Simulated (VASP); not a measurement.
# Cu12HF in VASP: single point with PBE+D3(BJ)

Aim: the single point of Cu12HF with PBE+D3(BJ).

Program: VASP 6.6.1. These are calculated values, not measurements. Logs are shortened: lines on timing, memory, paths and dates and some standing lists are left out, and cuts for length are marked.

**1. The cell of the first run**

The cell holds a slab with vacuum, 14 atoms: a = 5.105 Å, b = 5.105 Å, c = 17.168 Å, α = 90.00°, β = 90.00°, γ = 60.00°.

**2. Single point, PBE+D3(BJ)**

File INCAR:

```
SYSTEM = Cu12HF
ALGO = Normal
EDIFF = 1E-6
ENCUT = 610
GGA = PE
GGA_COMPAT = .FALSE.
ISIF = 2
ISMEAR = -1
IVDW = 12
LASPH = .TRUE.
LCHARG = .FALSE.
LREAL = .FALSE.
LWAVE = .FALSE.
NBANDS = 131
NELM = 120
NELMDL = -8
PREC = Accurate
SIGMA = 0.15
```

File KPOINTS:

```
k-points
0
G
  4 4 1
  0 0 0
```

File POSCAR:

```
Cu12HF
1.0
    5.1053110000      0.0000000000      0.0000000000
    2.5526550000      4.4213290000      0.0000000000
    0.0000000000      0.0000000000     17.1684690000
Cu F H
12 1 1
Direct
    0.1666667508      0.1666666290      0.0582463119
    0.6666666529      0.1666666290      0.0582463119
    0.1666665963      0.6666667421      0.0582463119
    0.6666666943      0.6666667421      0.0582463119
   -0.1664646978      0.3338500709      0.1770861455
    0.3326399136      0.3335071875      0.1772884932
   -0.1667568716      0.8331187297      0.1773760957
    0.3332033203      0.8338124125      0.1771876106
   -0.0007222161      0.0008673863      0.2958288243
    0.4997748572      0.0004281518      0.2964937060
    0.0000231599      0.5006374780      0.2967570958
    0.4996720332      0.5000851554      0.2955422525
    0.9315568551      0.4466046295      0.4573809115
    0.8317997787      0.3673784511      0.4274252410
```

Potentials or basis: VASP PAW PBE potentials, release 64 (Cu_sv_GW, F, H).

Launch:

```
$ cat potpaw_PBE.64/Cu_sv_GW/POTCAR potpaw_PBE.64/F/POTCAR potpaw_PBE.64/H/POTCAR > POTCAR
$ mpirun -np 1 vasp_std > vasp.out
```

OUTCAR:

```text
SYSTEM = Cu12HF
   EDIFF = 1E-6
   ENCUT = 610
   GGA = PE
   ISIF = 2
   ISMEAR = -1
   IVDW = 12
   LASPH = .TRUE.
   LREAL = .FALSE.
   NELM = 120
   NELMDL = -8
   PREC = Accurate
 IVDW          = 12

 ion  position               nearest neighbor table
   1  0.167  0.167  0.058-   5 2.52   8 2.52   6 2.52   2 2.55   3 2.55   4 2.55   3 2.55   2 2.55
                             4 2.55
   2  0.667  0.167  0.058-   5 2.52   7 2.52   6 2.52   4 2.55   1 2.55   3 2.55   1 2.55   4 2.55
                             3 2.55
   3  0.167  0.667  0.058-   8 2.52   6 2.52   7 2.52   4 2.55   2 2.55   1 2.55   1 2.55   4 2.55
                             2 2.55
   4  0.667  0.667  0.058-   5 2.52   8 2.52   7 2.52   2 2.55   3 2.55   1 2.55   3 2.55   1 2.55
                             2 2.55
   5  0.834  0.334  0.177-  12 2.51   9 2.51   4 2.52   1 2.52   2 2.52  11 2.53   6 2.55   7 2.55
                             8 2.55   8 2.55   7 2.56   6 2.56
   6  0.333  0.334  0.177-  12 2.51   1 2.52   3 2.52  10 2.52   2 2.52  11 2.52   5 2.55   8 2.55
                             7 2.55   7 2.56   8 2.56   5 2.56
   7  0.833  0.833  0.177-   9 2.51   4 2.52  10 2.52   3 2.52   2 2.52  11 2.52   5 2.55   6 2.55
                             8 2.55   8 2.55   6 2.56   5 2.56
   8  0.333  0.834  0.177-  12 2.51   9 2.52   1 2.52   4 2.52   3 2.52  10 2.52   6 2.55   7 2.55
                             5 2.55   5 2.55   7 2.55   6 2.56
   9  0.999  0.001  0.296-   7 2.51   5 2.51   8 2.52  12 2.55  10 2.55  11 2.55  11 2.55  10 2.55
                            12 2.56
  10  0.500  0.000  0.296-   7 2.52   6 2.52   8 2.52  12 2.55   9 2.55  11 2.55  11 2.55   9 2.55
                            12 2.55
  11  0.000  0.501  0.297-   7 2.52   6 2.52   5 2.53  12 2.55   9 2.55  10 2.55  10 2.55   9 2.55
                            12 2.56
  12  0.500  0.500  0.296-   6 2.51   8 2.51   5 2.51  11 2.55   9 2.55  10 2.55  10 2.55   9 2.56
                            11 2.56
  13  0.932  0.447  0.457-  14 0.95
  14  0.832  0.367  0.427-  13 0.95

  LATTYP: Found a hexagonal cell.
 ALAT       =     5.1053107325
 C/A-ratio  =     3.3628646520

  Lattice vectors:

 A1 = (  -2.5526550000,  -4.4213290000,   0.0000000000)
 A2 = (   5.1053110000,   0.0000000000,   0.0000000000)
 A3 = (   0.0000000000,   0.0000000000,  17.1684690000)

Analysis of symmetry for initial positions (statically):
=====================================================================
 Subroutine PRICEL returns:
 Original cell was already a primitive cell.

 Routine SETGRP: Setting up the symmetry group for a
 hexagonal supercell.

 Subroutine GETGRP returns: Found  1 space group operations
 (whereof  1 operations were pure point group operations)
 out of a pool of 24 trial point group operations.

The static configuration has the point symmetry C_1 .

Analysis of symmetry for dynamics (positions and initial velocities):
=====================================================================
 Subroutine PRICEL returns:
 Original cell was already a primitive cell.

 Routine SETGRP: Setting up the symmetry group for a
 hexagonal supercell.

 Subroutine GETGRP returns: Found  1 space group operations
 (whereof  1 operations were pure point group operations)
 out of a pool of 24 trial point group operations.

The dynamic configuration has the point symmetry C_1 .

 Subroutine INISYM returns: Found  1 space group operations
 (whereof  1 operations are pure point group operations),
 and found     1 'primitive' translations

----------------------------------------------------------------------------------------

                                     Primitive cell

  volume of cell :     387.5311

  direct lattice vectors                    reciprocal lattice vectors
     5.105311000  0.000000000  0.000000000     0.195874453 -0.113088147  0.000000000
     2.552655000  4.421329000  0.000000000     0.000000000  0.226176337  0.000000000
     0.000000000  0.000000000 17.168469000     0.000000000  0.000000000  0.058246312

  length of vectors
[... 46 lines left out ...]
     0.048968613 -0.028272037  0.000000000     0.250000000  0.000000000  0.000000000
     0.000000000  0.056544084  0.000000000     0.000000000  0.250000000  0.000000000
     0.000000000  0.000000000  0.058246312     0.000000000  0.000000000  1.000000000

  Length of vectors
     0.056544081  0.056544084  0.058246312

  Shift w.r.t. Gamma in fractional coordinates (k-lattice)
     0.000000000  0.000000000  0.000000000

 Subroutine IBZKPT returns following result:
 ===========================================

 Found     10 irreducible k-points:

 Following reciprocal coordinates:
            Coordinates               Weight
  0.000000  0.000000  0.000000      1.000000
  0.250000  0.000000  0.000000      2.000000
  0.250000  0.250000  0.000000      2.000000
  0.000000  0.250000  0.000000      2.000000
  0.500000  0.000000  0.000000      1.000000
  0.500000  0.500000  0.000000      1.000000
  0.000000  0.500000  0.000000      1.000000
  0.500000  0.250000  0.000000      2.000000
  0.250000  0.500000  0.000000      2.000000
 -0.250000  0.250000  0.000000      2.000000
   k-points           NKPTS =     10   k-points in BZ     NKDIM =     10   number of bands    NBANDS=    131
   number of dos      NEDOS =    301   number of ions     NIONS =     14
   total plane-waves  NPLWV = 246960
   dimension x,y,z NGX =    42 NGY =   42 NGZ =  140
   dimension x,y,z NGXF=    84 NGYF=   84 NGZF=  280
   ions per type =              12   1   1
   NGX,Y,Z   is equivalent  to a cutoff of  13.68, 13.68, 13.56 a.u.
   NGXF,Y,Z  is equivalent  to a cutoff of  27.35, 27.35, 27.11 a.u.
 SYSTEM =  Cu12HF
   PREC   = accura    normal or accurate (medium, high low for compatibility)
   ISTART =      0    job   : 0-new  1-cont  2-samecut
   ICHARG =      2    charge: 1-file 2-atom 10-const
   ISPIN  =      1    spin polarized calculation?
   LNONCOLLINEAR =      F non collinear calculations
   LSORBIT =      F    spin-orbit coupling
   LASPH  =      T    aspherical Exc in radial PAW
   ENCUT  =  610.0 eV  44.83 Ry    6.70 a.u.  10.28 10.28 34.57*2*pi/ulx,y,z
   NELM   =    120;   NELMIN=  2; NELMDL= -8     # of ELM steps
   EDIFF  = 0.1E-05   stopping-criterion for ELM
   LREAL  =      F    real-space projection
   EDIFFG = 0.1E-04   stopping-criterion for IOM
   NSW    =      0    number of steps for IOM
   IBRION =     -1    ionic relax: 0-MD 1-quasi-New 2-CG
   NFREE  =      0    steps in history (QN), initial steepest desc. (CG)
   ISIF   =      2    stress and relaxation
   ISYM   =      2    0-nonsym 1-usesym 2-fastsym
   POTIM  = 0.5000    time-step for ionic-motion
   TEBEG  =    0.0;   TEEND  =   0.0 temperature during run
   PSTRESS=    0.0 pullay stress
   NELECT =     236.0000    total number of electrons
   NUPDOWN=      -1.0000    fix difference up-down
   EMIN   =  10.00;   EMAX   =-10.00  energy-range for DOS
   EFERMI =   0.00;   METHOD = LEGACY
   ISMEAR =    -1;   SIGMA  =   0.15  broadening in eV -4-tet -1-fermi 0-gaus
   EFERMI_NEDOS =   21; number of points for ismear=-14 and -15
   IALGO  =     38    algorithm
   IMIX   =      4    mixing-type and parameters
     AMIX     =   0.40;   BMIX     =  1.00
     AMIX_MAG =   1.60;   BMIX_MAG =  1.00
  volume/ion in A,a.u.               =      27.68       186.80
  Fermi-wavevector in a.u.,A,eV,Ry     =   1.387639  2.622258 26.198605  1.925543
  Thomas-Fermi vector in A             =   2.511841
   LORBIT       =      0    0 simple, 1 ext, 2 COOP (PROOUT), +10 PAW based schemes
   GGA     = PE    functional components
   LHFCALC =     F    Hartree Fock is set to
   AEXX    =    0.0000 exact exchange contribution
   IVDW    =    12    specifies the selected vdW correction
   LEPSILON=     F    determine dielectric tensor
   LRPA    =     F    only Hartree local field effects (RPA)
 non-spin polarized calculation
  energy-cutoff  :      610.00
  volume of cell :      387.53
 maximum number of plane-waves:     13287
 NGX is ok and might be reduce to    42

 number of electron     235.9999808 magnetization

 Free energy of the ion-electron system (eV)
  ---------------------------------------------------
  ext. energy  EPLUGINS =         0.00000000
  ---------------------------------------------------
  free energy    TOTEN  =       -49.77730781 eV

  energy without entropy =      -49.36748667  energy(sigma->0) =      -49.57239724

 E-fermi :  -0.2819     XC(G=0):  -6.3203

 val. band max:       -0.2877899606   @ k =   0.0000   0.0000   0.0000
 cond. band min:      -0.2661263496   @ k =   0.0000   0.0000   0.0000
 fundamental gap:      0.0216636110
 Fermi energy:        -0.2818991854

 k-point     1 :       0.0000    0.0000    0.0000
  band No.  band energies     occupation
      1    -112.8622      2.00000
      2    -112.8506      2.00000
      3    -112.8457      2.00000
      4    -112.8409      2.00000
      5    -112.6366      2.00000
      6    -112.6250      2.00000
[... 1319 lines left out ...]
    129       5.3262      0.00000
    130       6.0048      0.00000
 [bands above 130 left out]

------------------------ aborting loop because EDIFF is reached ----------------------------------------

 Edisp (eV)   -4.78431

 E8    (eV) :    -2.1290

  FORCE on cell =-STRESS in cart. coord.  units (eV):
  Direction    XX          YY          ZZ          XY          YZ          ZX
  --------------------------------------------------------------------------------------
  -------------------------------------------------------------------------------------
  Total     -10.44832   -10.56207    -3.89483     0.07298     0.02601     0.09981
  in kB     -43.19668   -43.66696   -16.10246     0.30173     0.10753     0.41263
  external pressure =      -34.32 kB  Pullay stress =        0.00 kB

 VOLUME and BASIS-vectors are now :
 -----------------------------------------------------------------------------
  energy-cutoff  :      610.00
  volume of cell :      387.53
      direct lattice vectors                 reciprocal lattice vectors
     5.105311000  0.000000000  0.000000000     0.195874453 -0.113088147  0.000000000
     2.552655000  4.421329000  0.000000000     0.000000000  0.226176337  0.000000000
     0.000000000  0.000000000 17.168469000     0.000000000  0.000000000  0.058246312

 POSITION                                       TOTAL-FORCE (eV/Angst)
 -----------------------------------------------------------------------------------
      1.27633      0.73689      1.00000        -0.004427     -0.001828     -0.014324
      3.82898      0.73689      1.00000         0.003705      0.002572      0.024693
      2.55265      2.94755      1.00000         0.003231      0.002907     -0.000152
      5.10531      2.94755      1.00000        -0.003972     -0.000941     -0.006920
      5.10766      1.47606      3.04030        -0.000026      0.000321      0.001006
      2.54956      1.47454      3.04377         0.000075     -0.000398      0.002463
      6.38063      3.68349      3.04528        -0.000864      0.000092      0.000873
      3.82954      3.68656      3.04204         0.000274      0.000145      0.001263
      5.10384      0.00384      5.07893        -0.002036     -0.000075     -0.003228
      2.55260      0.00189      5.09034        -0.000595     -0.001356     -0.001196
      1.27807      2.21348      5.09486         0.001849      0.002565     -0.008479
      3.82753      2.21104      5.07401         0.002635     -0.000144      0.002975
      5.89591      1.97459      7.85253         0.190928      0.093552      0.135786
      5.18439      1.62430      7.33824        -0.190778     -0.097413     -0.134760
 -----------------------------------------------------------------------------------
    total drift:                               -0.000461      0.001855     -0.001553

  FREE ENERGIE OF THE ION-ELECTRON SYSTEM (eV)
  ---------------------------------------------------
  free  energy   TOTEN  =       -54.5616195297 eV

  energy  without entropy=      -54.1517983928  energy(sigma->0) =      -54.35670896
```

It took 56 min on 1 thread of Intel Xeon Platinum 8488C (Sapphire Rapids), shared host; peak memory 0.84 GiB.

Results:

```
Free energy                : -54.5616 eV
Largest force              : 0.253 eV/Å
Band gap on the k mesh     : zero (bands 118 and 119 overlap by 0.03 eV)
Dispersion energy per atom : -0.342 eV
```

Forces on the atoms (eV/Å):
```
Cu  -0.004 -0.002 -0.014
Cu   0.004  0.003  0.025
Cu   0.003  0.003  0.000
Cu  -0.004 -0.001 -0.007
Cu   0.000  0.000  0.001
Cu   0.000  0.000  0.002
Cu  -0.001  0.000  0.001
Cu   0.000  0.000  0.001
Cu  -0.002  0.000 -0.003
Cu  -0.001 -0.001 -0.001
Cu   0.002  0.003 -0.008
Cu   0.003  0.000  0.003
F    0.191  0.094  0.136
H   -0.191 -0.097 -0.135
```

Caveat: there is no dipole correction, which matters where the two faces differ. With open d or f shells a metallic result of PBE can be an artefact of self-interaction; +U or a hybrid may open a gap.

The gap in the log of VASP goes by the Fermi energy; the results here count the filled bands.